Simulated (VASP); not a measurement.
# DyH (P1) in VASP: single point with PBE+U

Aim: the single point of DyH with PBE+U.

Everything below comes from runs of VASP 6.6.1. Logs are shortened: lines on timing, memory, paths and dates and some standing lists are left out, and cuts for length are marked.

## 1. The cell of the first run

The typed cell holds 2 atoms: a = 3.539 Å, b = 3.484 Å, c = 3.589 Å, α = 56.34°, β = 60.65°, γ = 56.05°.

## 2. Single point, PBE+U, collinear spin, ferromagnetic start

The input, INCAR:

```
PREC = Accurate
ENCUT = 520
EDIFF = 1E-6
ISMEAR = -1
SIGMA = 0.1
LREAL = False
LASPH = True
NELM = 150
ALGO = Normal
ISIF = 2
LWAVE = False
LCHARG = False
ISPIN = 2
MAGMOM = 5 0
LORBIT = 11
LMAXMIX = 6
LDAU = True
LDAUTYPE = 2
LDAUL = 3 -1
LDAUU = 3.92 0
LDAUJ = 0 0
LDAUPRINT = 1
GGA = PE
NBANDS = 22
```

The input, KPOINTS:

```
Automatic mesh
0
Gamma
  6 7 6
  0 0.5 0.5
```

The input, POSCAR:

```
DyH
1.0
    0.0605090000      2.4324010000      2.5702450000
    2.4641320000      0.1742530000      2.4565010000
    2.6092570000      2.4637830000      0.0291280000
Dy H
1 1
Direct
    0.0063360000      0.9599230000      0.0463120000
    0.5075400000      0.4708180000      0.5215730000
```

Potentials or basis: VASP PAW PBE potentials, release 64 (Dy, H).

Launch:

```bash
$ cat potpaw_PBE.64/Dy/POTCAR potpaw_PBE.64/H/POTCAR > POTCAR
$ mpirun -np 1 vasp_std > vasp.out
```

OUTCAR:

```text
PREC = Accurate
   ENCUT = 520
   EDIFF = 1E-6
   ISMEAR = -1
   LREAL = False
   LASPH = True
   NELM = 150
   ISIF = 2
   ISPIN = 2
   LORBIT = 11
   GGA = PE

 ion  position               nearest neighbor table
   1  0.006  0.960  0.046-
   2  0.508  0.471  0.522-

  LATTYP: Found a triclinic cell.
 ALAT       =     5.7901785354
 B/A-ratio  =     0.6016701872
 C/A-ratio  =     0.6216075884
 COS(alpha) =     0.0034822461
 COS(beta)  =     0.3065272347
 COS(gamma) =     0.8619330416

  Lattice vectors:

 A1 = (  -4.8677550000,   2.0838950000,  -2.3427570000)
 A2 = (  -2.4641320000,  -0.1742530000,  -2.4565010000)
 A3 = (  -2.5487480000,  -0.0313820000,   2.5411170000)

Analysis of symmetry for initial positions (statically):
=====================================================================
 Subroutine PRICEL returns:
 Original cell was already a primitive cell.

 Routine SETGRP: Setting up the symmetry group for a
 triclinic supercell.

 Subroutine GETGRP returns: Found  1 space group operations
 (whereof  1 operations were pure point group operations)
 out of a pool of  2 trial point group operations.

The static configuration has the point symmetry C_1 .

Analysis of symmetry for dynamics (positions and initial velocities):
=====================================================================
 Subroutine PRICEL returns:
 Original cell was already a primitive cell.

 Routine SETGRP: Setting up the symmetry group for a
 triclinic supercell.

 Subroutine GETGRP returns: Found  1 space group operations
 (whereof  1 operations were pure point group operations)
 out of a pool of  2 trial point group operations.

The dynamic configuration has the point symmetry C_1 .

Analysis of structural, dynamic, and magnetic symmetry:
=====================================================================
 Subroutine PRICEL returns:
 Original cell was already a primitive cell.

 Routine SETGRP: Setting up the symmetry group for a
 triclinic supercell.

 Subroutine GETGRP returns: Found  1 space group operations
 (whereof  1 operations were pure point group operations)
 out of a pool of  2 trial point group operations.

The overall configuration has the point symmetry C_1 .

 Subroutine INISYM returns: Found  1 space group operations
 (whereof  1 operations are pure point group operations),
 and found     1 'primitive' translations

----------------------------------------------------------------------------------------

                                     Primitive cell

  volume of cell :      29.4859

  direct lattice vectors                    reciprocal lattice vectors
     0.060509000  2.432401000  2.570245000    -0.205088269  0.214945779  0.190478090
     2.464132000  0.174253000  2.456501000     0.212361755 -0.227385630  0.210191338
     2.609257000  2.463783000  0.029128000     0.187456540  0.209753985 -0.202917858
[... 115 lines left out ...]
   AEXX    =    0.0000 exact exchange contribution
   IVDW    =     0    specifies the selected vdW correction
   LEPSILON=     F    determine dielectric tensor
   LRPA    =     F    only Hartree local field effects (RPA)
 spin polarized calculation
  energy-cutoff  :      520.00
  volume of cell :       29.49
 maximum number of plane-waves:       805
 NGX is ok and might be reduce to    28
   NGX = 13   NGY = 13   NGZ = 13

atom =   1  type =  1  l = 3

 onsite density matrix

spin component  1

  0.9954  0.0002  0.0017  0.0004 -0.0007  0.0001 -0.0000
  0.0002  0.9968 -0.0005  0.0001  0.0001 -0.0003  0.0001
  0.0017 -0.0005  0.9948  0.0000 -0.0007 -0.0001 -0.0003
  0.0004  0.0001  0.0000  0.9972  0.0001 -0.0002  0.0001
 -0.0007  0.0001 -0.0007  0.0001  0.9946 -0.0002 -0.0017
  0.0001 -0.0003 -0.0001 -0.0002 -0.0002  0.9955 -0.0000
 -0.0000  0.0001 -0.0003  0.0001 -0.0017 -0.0000  0.9964

spin component  2

  0.4827 -0.1628 -0.2798 -0.1351  0.1346  0.1168  0.2698
 -0.1628  0.1210 -0.0475  0.0652 -0.1747 -0.1134 -0.1251
 -0.2798 -0.0475  0.6948  0.0686  0.2887  0.1400 -0.0507
 -0.1351  0.0652  0.0686  0.0644 -0.0775 -0.0574 -0.0834
  0.1346 -0.1747  0.2887 -0.0775  0.3747  0.2248  0.1634
  0.1168 -0.1134  0.1400 -0.0574  0.2248  0.1471  0.1215
  0.2698 -0.1251 -0.0507 -0.0834  0.1634  0.1215  0.1900

 occupancies and eigenvectors

  o =  0.0044  v =  0.0000  0.0000  0.0000  0.0000  0.0000  0.0000  0.0000 -0.1959  0.0624 -0.0340 -0.1053  0.3814 -0.7770  0.4430      0.0000  0.0000  0.0000  0.0000  0.0000  0.0000  0.0000  0.0000  0.0000  0.0000  0.0000  0.0000  0.0000  0.0000
  o =  0.0092  v =  0.0000  0.0000  0.0000  0.0000  0.0000  0.0000  0.0000  0.1923  0.5025  0.2476 -0.7886 -0.1331 -0.0303 -0.0929      0.0000  0.0000  0.0000  0.0000  0.0000  0.0000  0.0000  0.0000  0.0000  0.0000  0.0000  0.0000  0.0000  0.0000
  o =  0.0114  v =  0.0000  0.0000  0.0000  0.0000  0.0000  0.0000  0.0000  0.4127  0.3366 -0.0490  0.2921  0.4978 -0.2024 -0.5829      0.0000  0.0000  0.0000  0.0000  0.0000  0.0000  0.0000  0.0000  0.0000  0.0000  0.0000  0.0000  0.0000  0.0000
  o =  0.0177  v =  0.0000  0.0000  0.0000  0.0000  0.0000  0.0000  0.0000 -0.1555  0.7136 -0.1506  0.2783  0.1435  0.3879  0.4420      0.0000  0.0000  0.0000  0.0000  0.0000  0.0000  0.0000  0.0000  0.0000  0.0000  0.0000  0.0000  0.0000  0.0000
  o =  0.0561  v =  0.0000  0.0000  0.0000  0.0000  0.0000  0.0000  0.0000  0.5092  0.1098  0.4718  0.3950 -0.4527 -0.2541  0.2839      0.0000  0.0000  0.0000  0.0000  0.0000  0.0000  0.0000  0.0000  0.0000  0.0000  0.0000  0.0000  0.0000  0.0000
  o =  0.9875  v =  0.0000  0.0000  0.0000  0.0000  0.0000  0.0000  0.0000  0.4065  0.0328 -0.8276 -0.0913 -0.3262 -0.1518  0.1046      0.0000  0.0000  0.0000  0.0000  0.0000  0.0000  0.0000  0.0000  0.0000  0.0000  0.0000  0.0000  0.0000  0.0000
  o =  0.9884  v =  0.0000  0.0000  0.0000  0.0000  0.0000  0.0000  0.0000 -0.5529  0.3285 -0.0700  0.1995 -0.5070 -0.3410 -0.4104      0.0000  0.0000  0.0000  0.0000  0.0000  0.0000  0.0000  0.0000  0.0000  0.0000  0.0000  0.0000  0.0000  0.0000
  o =  0.9931  v =  0.3705 -0.0998 -0.6888 -0.0179 -0.5124 -0.0974 -0.3256  0.0000  0.0000  0.0000  0.0000  0.0000  0.0000  0.0000      0.0000  0.0000  0.0000  0.0000  0.0000  0.0000  0.0000  0.0000  0.0000  0.0000  0.0000  0.0000  0.0000  0.0000
  o =  0.9935  v = -0.5568  0.1050  0.3390  0.0825 -0.6588  0.0013 -0.3512  0.0000  0.0000  0.0000  0.0000  0.0000  0.0000  0.0000      0.0000  0.0000  0.0000  0.0000  0.0000  0.0000  0.0000  0.0000  0.0000  0.0000  0.0000  0.0000  0.0000  0.0000
  o =  0.9954  v = -0.0458 -0.1391  0.0922 -0.0806  0.0157 -0.9791  0.0680  0.0000  0.0000  0.0000  0.0000  0.0000  0.0000  0.0000      0.0000  0.0000  0.0000  0.0000  0.0000  0.0000  0.0000  0.0000  0.0000  0.0000  0.0000  0.0000  0.0000  0.0000
  o =  0.9966  v =  0.4878  0.5978  0.3567 -0.4519 -0.0517 -0.0558 -0.2598  0.0000  0.0000  0.0000  0.0000  0.0000  0.0000  0.0000      0.0000  0.0000  0.0000  0.0000  0.0000  0.0000  0.0000  0.0000  0.0000  0.0000  0.0000  0.0000  0.0000  0.0000
  o =  0.9971  v =  0.3375 -0.6703  0.4246  0.0711  0.0944  0.0814 -0.4857  0.0000  0.0000  0.0000  0.0000  0.0000  0.0000  0.0000      0.0000  0.0000  0.0000  0.0000  0.0000  0.0000  0.0000  0.0000  0.0000  0.0000  0.0000  0.0000  0.0000  0.0000
  o =  0.9973  v =  0.0577  0.3911 -0.0533  0.7541  0.2954 -0.1487 -0.4035  0.0000  0.0000  0.0000  0.0000  0.0000  0.0000  0.0000      0.0000  0.0000  0.0000  0.0000  0.0000  0.0000  0.0000  0.0000  0.0000  0.0000  0.0000  0.0000  0.0000  0.0000
  o =  0.9977  v = -0.4421 -0.0025 -0.3030 -0.4565  0.4521 -0.0006 -0.5477  0.0000  0.0000  0.0000  0.0000  0.0000  0.0000  0.0000      0.0000  0.0000  0.0000  0.0000  0.0000  0.0000  0.0000  0.0000  0.0000  0.0000  0.0000  0.0000  0.0000  0.0000

 number of electron      21.0000001 magnetization       5.0781043

 Free energy of the ion-electron system (eV)
  ---------------------------------------------------
  ext. energy  EPLUGINS =         0.00000000
  ---------------------------------------------------
  free energy    TOTEN  =       -11.31726806 eV

  energy without entropy =      -11.26629323  energy(sigma->0) =      -11.29178064

 E-fermi :   3.8712     XC(G=0): -10.9948

 val. band max:        3.8555919092   @ k =   0.0000  -0.2143   0.0833
 cond. band min:       3.8817143196   @ k =   0.3333  -0.2143   0.0833
 fundamental gap:      0.0261224104
 Fermi energy:         3.8712389014

 spin component 1

 k-point     1 :      -0.0000    0.0714    0.0833
  band No.  band energies     occupation
      1     -44.1978      1.00000
      2     -19.5688      1.00000
      3     -19.4609      1.00000
      4     -19.3948      1.00000
      5      -3.9900      1.00000
      6      -3.5082      1.00000
[... 1193 lines left out ...]
     21      18.3261      0.00000
     22      21.9369      0.00000

 [... further k-points ...]

------------------------ aborting loop because EDIFF is reached ----------------------------------------

  FORCE on cell =-STRESS in cart. coord.  units (eV):
  Direction    XX          YY          ZZ          XY          YZ          ZX
  --------------------------------------------------------------------------------------
  -------------------------------------------------------------------------------------
  Total        0.1524771      0.8464000      0.1109273     -0.8049223     -0.5686380      0.3109957
  in kB        8.2851621     45.9909108      6.0274682    -43.7371334    -30.8981337     16.8985990
  external PRESSURE =      20.1011804 kB  Pullay stress =       0.0000000 kB

 VOLUME and BASIS-vectors are now :
 -----------------------------------------------------------------------------
  energy-cutoff  :      520.00
  volume of cell :       29.49
      direct lattice vectors                 reciprocal lattice vectors
     0.060509000  2.432401000  2.570245000    -0.205088269  0.214945779  0.190478090
     2.464132000  0.174253000  2.456501000     0.212361755 -0.227385630  0.210191338
     2.609257000  2.463783000  0.029128000     0.187456540  0.209753985 -0.202917858

 POSITION                                       TOTAL-FORCE (eV/Angst)
 -----------------------------------------------------------------------------------
      2.48660      0.29678      2.37569        -0.037508     -0.172899      0.031090
      2.55179      2.60162      2.47626         0.037508      0.172899     -0.031090
 -----------------------------------------------------------------------------------
    total drift:                                0.000182     -0.000027      0.000455

  FREE ENERGIE OF THE ION-ELECTRON SYSTEM (eV)
  ---------------------------------------------------
  free  energy   TOTEN  =       -11.3172680559 eV

  energy  without entropy=      -11.2662932269  energy(sigma->0) =      -11.29178064

 total charge

# of ion       s       p       d       f       tot
--------------------------------------------------
    1        2.132   5.806   0.759   9.038  17.735
    2        0.512   0.009   0.000   0.000   0.521
--------------------------------------------------
tot          2.644   5.815   0.759   9.038  18.255

 magnetization (x)

# of ion       s       p       d       f       tot
--------------------------------------------------
    1        0.008  -0.050   0.079   4.893   4.930
    2       -0.010   0.000   0.000   0.000  -0.009
--------------------------------------------------
tot         -0.002  -0.050   0.079   4.893   4.921
```

Wall time 12 min (1 thread of Intel Xeon Platinum 8488C (Sapphire Rapids), shared host); peak memory 0.3 GiB.

Results:

```
Free energy                                           : -11.3173 eV
Pressure                                              : 2.0 GPa
Largest force                                         : 0.180 eV/Å
Net moment                                            : 5.08 μB per cell
Site moments                                          : Dy +4.93; H -0.01 μB
Valence electrons inside the program's atomic spheres : Dy 17.73; H 0.52
```

Forces in eV/Å, atoms in the order of the input:
```
Dy  -0.038 -0.173  0.031
H    0.038  0.173 -0.031
```

Levels at points of the mesh, in eV from the Fermi level:
Spin up:
| k point | band 11 | band 12 | band 13 | band 14 | band 15 | band 16 |
| --- | --- | --- | --- | --- | --- | --- |
| (0.00, 0.07, 0.08) | -6.15 | -6.00 | 0.83 | 1.26 | 2.33 | 3.19 |
Spin down:
```
           k point  band 6  band 7  band 8  band 9  band 10  band 11
(0.00, 0.07, 0.08)   -3.60   -3.50    0.36    0.72     0.95     1.17
```

Eigenvalues of the final occupation matrices:
| site | spin | trace | eigenvalues |
| --- | --- | --- | --- |
| site 1 f | 1 | 6.97 | 0.99 0.99 1.00 1.00 1.00 1.00 1.00 |
| site 1 f | 2 | 2.07 | 0.00 0.01 0.01 0.02 0.06 0.99 0.99 |

Caveat: the k points lie up to 0.37 Å⁻¹ apart; the magnetic or orbital state may not be the lowest; spin-orbit coupling is left out, which moves the levels of the heavy elements. The state reached can hang on the start; a lower one may exist.
